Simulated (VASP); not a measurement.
# ZnO in VASP: further runs

The runs below take ZnO through single point, with PBE.

Everything below comes from runs of VASP 6.6.1. Logs are shortened: lines on timing, memory, paths and dates and some standing lists are left out, and cuts for length are marked.

### 1 The cell of the first run

The cell holds a slab with vacuum, 8 atoms: a = 3.279 Å, b = 5.294 Å, c = 19.786 Å, α = 90.00°, β = 90.00°, γ = 90.00°.

### 2 Single point, PBE

Input file INCAR:

```
PREC = Accurate ; ENCUT = 520
EDIFF = 1E-7 ; ISMEAR = -1
SIGMA = 0.02 ; LREAL = F
LASPH = T ; NELM = 80
ALGO = Normal ; ISIF = 2
LWAVE = F ; LCHARG = F
GGA = PE ; NBANDS = 46
```

Input file KPOINTS:

```
regular mesh
0
Gamma
  9 6 1
```

Input file POSCAR:

```
ZnO
1.0
    3.2791046797      0.0000000000      0.0000000000
    0.0000000000      5.2939910384      0.0000000000
    0.0000000000      0.0000000000     19.7864000000
Zn O
4 4
Direct
    0.0000000000      0.0860981832      0.4273265908
    0.5000000000      0.5595313324      0.4379425792
    0.5000000000      0.0595309666      0.5620574364
    0.0000000000      0.5860975898      0.5726734384
    0.0000000000      0.4279733616      0.4033433625
    0.5000000000      0.9263980650      0.4544701297
    0.5000000000      0.4263976856      0.5455298684
    0.0000000000      0.9279728158      0.5966565947
```

Potentials or basis: VASP PAW PBE potentials, release 64 (Zn, O).

On the command line:

```sh
cat potpaw_PBE.64/Zn/POTCAR potpaw_PBE.64/O/POTCAR > POTCAR
mpirun -np 1 vasp_std > vasp.out
```

OUTCAR:

```text
PREC = Accurate
   ENCUT = 520
   EDIFF = 1E-7
   ISMEAR = -1
   LREAL = F
   LASPH = T
   NELM = 80
   ISIF = 2
   GGA = PE

 ion  position               nearest neighbor table
   1  0.000  0.086  0.427-   5 1.87   6 1.92   6 1.92   2 3.00   2 3.00
   2  0.500  0.560  0.438-   5 1.91   5 1.91   6 1.97   7 2.24   1 3.00   1 3.00
   3  0.500  0.060  0.562-   8 1.91   8 1.91   7 1.97   6 2.24   4 3.00   4 3.00
   4  0.000  0.586  0.573-   8 1.87   7 1.92   7 1.92   3 3.00   3 3.00
   5  0.000  0.428  0.403-   1 1.87   2 1.91   2 1.91
   6  0.500  0.926  0.454-   1 1.92   1 1.92   2 1.97   3 2.24
   7  0.500  0.426  0.546-   4 1.92   4 1.92   3 1.97   2 2.24
   8  0.000  0.928  0.597-   4 1.87   3 1.91   3 1.91

  LATTYP: Found a simple orthorhombic cell.
 ALAT       =     3.2791046797
 B/A-ratio  =     1.6144623474
 C/A-ratio  =     6.0340861097

  Lattice vectors:

 A1 = (   3.2791046797,   0.0000000000,   0.0000000000)
 A2 = (   0.0000000000,   5.2939910384,   0.0000000000)
 A3 = (   0.0000000000,   0.0000000000,  19.7864000000)

Analysis of symmetry for initial positions (statically):
=====================================================================
 Subroutine PRICEL returns:
 Original cell was already a primitive cell.

 Routine SETGRP: Setting up the symmetry group for a
 simple orthorhombic supercell.

 Subroutine GETGRP returns: Found  4 space group operations
 (whereof  2 operations were pure point group operations)
 out of a pool of  8 trial point group operations.

The static configuration has the point symmetry C_1h.
 The point group associated with its full space group is C_2v.

Analysis of symmetry for dynamics (positions and initial velocities):
=====================================================================
 Subroutine PRICEL returns:
 Original cell was already a primitive cell.

 Routine SETGRP: Setting up the symmetry group for a
 simple orthorhombic supercell.

 Subroutine GETGRP returns: Found  4 space group operations
 (whereof  2 operations were pure point group operations)
 out of a pool of  8 trial point group operations.

The dynamic configuration has the point symmetry C_1h.
 The point group associated with its full space group is C_2v.

 Subroutine INISYM returns: Found  4 space group operations
 (whereof  2 operations are pure point group operations),
 and found     1 'primitive' translations

----------------------------------------------------------------------------------------

                                     Primitive cell

  volume of cell :     343.4830

  direct lattice vectors                    reciprocal lattice vectors
     3.279104680  0.000000000  0.000000000     0.304961292  0.000000000  0.000000000
     0.000000000  5.293991038  0.000000000     0.000000000  0.188893406  0.000000000
     0.000000000  0.000000000 19.786400000     0.000000000  0.000000000  0.050539765

  length of vectors
     3.279104680  5.293991038 19.786400000     0.304961292  0.188893406  0.050539765

  position of ions in fractional coordinates (direct lattice)
     0.000000000  0.086098183  0.427326591
     0.500000000  0.559531332  0.437942579
     0.500000000  0.059530967  0.562057436
     0.000000000  0.586097590  0.572673438
     0.000000000  0.427973362  0.403343363
     0.500000000  0.926398065  0.454470130
     0.500000000  0.426397686  0.545529868
     0.000000000  0.927972816  0.596656595

  ion indices of the primitive-cell ions
   primitive index   ion index
                 1           1
                 2           2
                 3           3
                 4           4
                 5           5
                 6           6
                 7           7
                 8           8

----------------------------------------------------------------------------------------

 KPOINTS: regular mesh

Automatic generation of k-mesh.
 Grid dimensions read from file:
 generate k-points for:    9    6    1

 Generating k-lattice:

  Cartesian coordinates                     Fractional coordinates (reciprocal lattice)
     0.033884588  0.000000000  0.000000000     0.111111111  0.000000000  0.000000000
     0.000000000  0.031482234  0.000000000     0.000000000  0.166666667  0.000000000
     0.000000000  0.000000000  0.050539765     0.000000000  0.000000000  1.000000000

  Length of vectors
     0.033884588  0.031482234  0.050539765

  Shift w.r.t. Gamma in fractional coordinates (k-lattice)
     0.000000000  0.000000000  0.000000000

 Subroutine IBZKPT returns following result:
 ===========================================

 Found     20 irreducible k-points:

 Following reciprocal coordinates:
            Coordinates               Weight
  0.000000  0.000000  0.000000      1.000000
  0.111111  0.000000  0.000000      2.000000
  0.222222  0.000000  0.000000      2.000000
  0.333333  0.000000  0.000000      2.000000
  0.444444  0.000000  0.000000      2.000000
  0.000000  0.166667  0.000000      2.000000
[... 12 lines left out ...]
  0.333333  0.500000  0.000000      2.000000
  0.444444  0.500000  0.000000      2.000000
   k-points           NKPTS =     20   k-points in BZ     NKDIM =     20   number of bands    NBANDS=     46
   number of dos      NEDOS =    301   number of ions     NIONS =      8
   total plane-waves  NPLWV = 144000
   dimension x,y,z NGX =    24 NGY =   40 NGZ =  150
   dimension x,y,z NGXF=    48 NGYF=   80 NGZF=  300
   ions per type =               4   4
   NGX,Y,Z   is equivalent  to a cutoff of  12.17, 12.56, 12.60 a.u.
   NGXF,Y,Z  is equivalent  to a cutoff of  24.34, 25.12, 25.21 a.u.
 SYSTEM =  unknown system
   PREC   = accura    normal or accurate (medium, high low for compatibility)
   ISTART =      0    job   : 0-new  1-cont  2-samecut
   ICHARG =      2    charge: 1-file 2-atom 10-const
   ISPIN  =      1    spin polarized calculation?
   LNONCOLLINEAR =      F non collinear calculations
   LSORBIT =      F    spin-orbit coupling
   LASPH  =      T    aspherical Exc in radial PAW
   ENCUT  =  520.0 eV  38.22 Ry    6.18 a.u.   6.10  9.84 36.79*2*pi/ulx,y,z
   NELM   =     80;   NELMIN=  2; NELMDL= -5     # of ELM steps
   EDIFF  = 0.1E-06   stopping-criterion for ELM
   LREAL  =      F    real-space projection
   EDIFFG = 0.1E-05   stopping-criterion for IOM
   NSW    =      0    number of steps for IOM
   IBRION =     -1    ionic relax: 0-MD 1-quasi-New 2-CG
   NFREE  =      0    steps in history (QN), initial steepest desc. (CG)
   ISIF   =      2    stress and relaxation
   ISYM   =      2    0-nonsym 1-usesym 2-fastsym
   POTIM  = 0.5000    time-step for ionic-motion
   TEBEG  =    0.0;   TEEND  =   0.0 temperature during run
   PSTRESS=    0.0 pullay stress
   NELECT =      72.0000    total number of electrons
   NUPDOWN=      -1.0000    fix difference up-down
   EMIN   =  10.00;   EMAX   =-10.00  energy-range for DOS
   EFERMI =   0.00;   METHOD = LEGACY
   ISMEAR =    -1;   SIGMA  =   0.02  broadening in eV -4-tet -1-fermi 0-gaus
   EFERMI_NEDOS =   21; number of points for ismear=-14 and -15
   IALGO  =     38    algorithm
   IMIX   =      4    mixing-type and parameters
     AMIX     =   0.40;   BMIX     =  1.00
     AMIX_MAG =   1.60;   BMIX_MAG =  1.00
  volume/ion in A,a.u.               =      42.94       289.74
  Fermi-wavevector in a.u.,A,eV,Ry     =   0.972487  1.837734 12.867457  0.945731
  Thomas-Fermi vector in A             =   2.102790
   LORBIT       =      0    0 simple, 1 ext, 2 COOP (PROOUT), +10 PAW based schemes
   GGA     = PE    functional components
   LHFCALC =     F    Hartree Fock is set to
   AEXX    =    0.0000 exact exchange contribution
   IVDW    =     0    specifies the selected vdW correction
   LEPSILON=     F    determine dielectric tensor
   LRPA    =     F    only Hartree local field effects (RPA)
 non-spin polarized calculation
  energy-cutoff  :      520.00
  volume of cell :      343.48
 maximum number of plane-waves:      9312
   NGX = 13   NGY = 19   NGZ = 73

 number of electron      71.9999983 magnetization

 Free energy of the ion-electron system (eV)
  ---------------------------------------------------
  ext. energy  EPLUGINS =         0.00000000
  ---------------------------------------------------
  free energy    TOTEN  =       -34.02561994 eV

  energy without entropy =      -34.02561994  energy(sigma->0) =      -34.02561994

 E-fermi :  -3.4004     XC(G=0):  -3.6550

 val. band max:       -3.8337514779   @ k =   0.0000   0.0000   0.0000
 cond. band min:      -2.5198012899   @ k =   0.0000   0.0000   0.0000
 fundamental gap:      1.3139501880
 Fermi energy:        -3.4004113121

 k-point     1 :       0.0000    0.0000    0.0000
  band No.  band energies     occupation
      1     -21.8134      2.00000
      2     -21.4662      2.00000
      3     -20.8978      2.00000
      4     -20.7906      2.00000
      5     -10.0565      2.00000
      6     -10.0494      2.00000
[... 38 lines left out ...]
     45       3.4593      0.00000
     46       3.7279      0.00000

 k-point     2 :       0.1111    0.0000    0.0000
  band No.  band energies     occupation
      1     -21.7719      2.00000
      2     -21.4370      2.00000
      3     -20.8749      2.00000
      4     -20.7788      2.00000
      5     -10.0768      2.00000
      6     -10.0551      2.00000
[... 38 lines left out ...]
     45       3.7505      0.00000
     46       3.8975      0.00000

 k-point     3 :       0.2222    0.0000    0.0000
  band No.  band energies     occupation
      1     -21.6627      2.00000
      2     -21.3623      2.00000
      3     -20.8164      2.00000
      4     -20.7510      2.00000
      5     -10.1238      2.00000
      6     -10.0716      2.00000
[... 822 lines left out ...]
     45       4.6555      0.00000
     46       4.6555      0.00000

 k-point    20 :       0.4444    0.5000    0.0000
  band No.  band energies     occupation
      1     -21.3192      2.00000
      2     -21.3192      2.00000
      3     -20.7023      2.00000
      4     -20.7023      2.00000
      5     -10.1016      2.00000
      6     -10.1016      2.00000
[... 38 lines left out ...]
     45       4.7809      0.00000
     46       4.7809      0.00000

------------------------ aborting loop because EDIFF is reached ----------------------------------------

  FORCE on cell =-STRESS in cart. coord.  units (eV):
  Direction    XX          YY          ZZ          XY          YZ          ZX
  --------------------------------------------------------------------------------------
  -------------------------------------------------------------------------------------
  Total        3.9607750      3.9216463      0.1421662      0.0000000      0.0000000      0.0000000
  in kB       18.4750443     18.2925282      0.6631347      0.0000000      0.0000000      0.0000000
  external PRESSURE =      12.4769024 kB  Pullay stress =       0.0000000 kB

 VOLUME and BASIS-vectors are now :
 -----------------------------------------------------------------------------
  energy-cutoff  :      520.00
  volume of cell :      343.48
      direct lattice vectors                 reciprocal lattice vectors
     3.279104680  0.000000000  0.000000000     0.304961292  0.000000000  0.000000000
     0.000000000  5.293991038  0.000000000     0.000000000  0.188893406  0.000000000
     0.000000000  0.000000000 19.786400000     0.000000000  0.000000000  0.050539765

 POSITION                                       TOTAL-FORCE (eV/Angst)
 -----------------------------------------------------------------------------------
      0.00000      0.45580      8.45525         0.000000     -0.034864     -0.023444
      1.63955      2.96215      8.66531         0.000000      0.018283      0.030576
      1.63955      0.31516     11.12109         0.000000      0.018283     -0.030576
      0.00000      3.10280     11.33115         0.000000     -0.034864      0.023444
      0.00000      2.26569      7.98071         0.000000      0.037650     -0.085769
      1.63955      4.90434      8.99233         0.000000     -0.021070      0.046212
      1.63955      2.25735     10.79407         0.000000     -0.021070     -0.046212
      0.00000      4.91268     11.80569         0.000000      0.037650      0.085769
 -----------------------------------------------------------------------------------
    total drift:                                0.000000      0.001381      0.003569

  FREE ENERGIE OF THE ION-ELECTRON SYSTEM (eV)
  ---------------------------------------------------
  free  energy   TOTEN  =       -34.0256199410 eV

  energy  without entropy=      -34.0256199410  energy(sigma->0) =      -34.02561994
```

Wall time 7.8 min (1 thread of Oxide Virtual Turin-like, shared host); peak memory 0.47 GiB.

What came out:

* Free energy: -34.0256 eV
* Largest force: 0.094 eV/Å
* Band gap on the k mesh: 1.31 eV

Forces on the atoms (eV/Å):
```
Zn   0.000 -0.035 -0.023
Zn   0.000  0.018  0.031
Zn   0.000  0.018 -0.031
Zn   0.000 -0.035  0.023
O    0.000  0.038 -0.086
O    0.000 -0.021  0.046
O    0.000 -0.021 -0.046
O    0.000  0.038  0.086
```

Levels at points of the mesh, in eV from the valence-band top:
```csv
k point,band 33,band 34,band 35,band 36,band 37,band 38,band 39,band 40
"(0.00, 0.00, 0.00)",-0.55,-0.26,-0.23,0.00,1.31,3.00,5.03,5.66
"(0.00, 0.50, 0.00)",-0.60,-0.60,-0.58,-0.58,3.43,3.43,4.67,4.67
```

Caveat: there is no dipole correction, which matters where the two faces differ.

### 3 Single point, PBE

Input file INCAR:

```
PREC     = Accurate       # precision mode
ENCUT    = 520            # plane-wave cutoff, eV
EDIFF    = 1E-7           # SCF threshold, eV
ISMEAR   = -1             # smearing method
SIGMA    = 0.02           # smearing width, eV
LREAL    = False          # projectors in reciprocal space
LASPH    = True           # aspherical terms in the spheres
NELM     = 80             # most SCF steps
ALGO     = Normal         # electronic algorithm
ISIF     = 2              # what is computed and relaxed
LWAVE    = False          # write WAVECAR
LCHARG   = False          # write CHGCAR
LDIPOL   = True         
IDIPOL   = 3            
DIPOL    = 0.5 0.5 0.500
GGA      = PE             # functional
NBANDS   = 46             # bands
```

Input file KPOINTS:

```
Automatic mesh
0
Gamma
  9 6 1
```

POSCAR is that of step 2.

Potentials or basis: VASP PAW PBE potentials, release 64 (Zn, O).

On the command line:

```sh
cat potpaw_PBE.64/Zn/POTCAR potpaw_PBE.64/O/POTCAR > POTCAR
mpirun -np 1 vasp_std > vasp.out
```

It took 12 min on 1 thread of Oxide Virtual Turin-like, shared host; peak memory 0.47 GiB.

Results (log left out):

```
Free energy            : -34.0256 eV
Largest force          : 0.094 eV/Å
Band gap on the k mesh : 1.31 eV
```

Forces in eV/Å, atoms in the order of the input:
```
Zn   0.000 -0.035 -0.023
Zn   0.000  0.018  0.031
Zn   0.000  0.018 -0.031
Zn   0.000 -0.035  0.023
O    0.000  0.038 -0.086
O    0.000 -0.021  0.046
O    0.000 -0.021 -0.046
O    0.000  0.038  0.086
```

Levels at points of the mesh, in eV from the valence-band top:
```csv
k point,band 33,band 34,band 35,band 36,band 37,band 38,band 39,band 40
"(0.00, 0.00, 0.00)",-0.55,-0.26,-0.23,0.00,1.31,3.00,5.03,5.66
"(0.00, 0.50, 0.00)",-0.60,-0.60,-0.58,-0.58,3.43,3.43,4.67,4.67
```

### 4 Single point, PBE

Input file INCAR:

```
SYSTEM = ZnO
PREC = Accurate
ENCUT = 520
EDIFF = 1E-7
ISMEAR = -1
SIGMA = 0.02
LREAL = .False.
LASPH = .True.
NELM = 100
ALGO = Normal
ISIF = 2
LWAVE = .False.
LCHARG = .False.
LDIPOL = .True.
IDIPOL = 3
DIPOL = 0.5 0.5 0.500
GGA = PE
NBANDS = 46
```

Input file KPOINTS:

```
Automatic mesh
0
Gamma
  9 6 1
  0 0 0
```

POSCAR is that of step 3.

On the command line:

```sh
cat potpaw_PBE.64/Zn/POTCAR potpaw_PBE.64/O/POTCAR > POTCAR
mpirun -np 1 vasp_std > vasp.out
```

Run time: 11 min. Hardware: 1 thread of Oxide Virtual Turin-like, shared host; peak memory 0.47 GiB.

Results (log left out):

* Free energy: -34.0256 eV
* Largest force: 0.094 eV/Å
* Band gap on the k mesh: 1.31 eV

Forces in eV/Å, atoms in the order of the input:
```
Zn   0.000 -0.035 -0.023
Zn   0.000  0.018  0.031
Zn   0.000  0.018 -0.031
Zn   0.000 -0.035  0.023
O    0.000  0.038 -0.086
O    0.000 -0.021  0.046
O    0.000 -0.021 -0.046
O    0.000  0.038  0.086
```

Levels at points of the mesh, in eV from the valence-band top:
```tsv
k point	band 33	band 34	band 35	band 36	band 37	band 38	band 39	band 40
(0.00, 0.00, 0.00)	-0.55	-0.26	-0.23	0.00	1.31	3.00	5.03	5.66
(0.00, 0.50, 0.00)	-0.60	-0.60	-0.58	-0.58	3.43	3.43	4.67	4.67
```
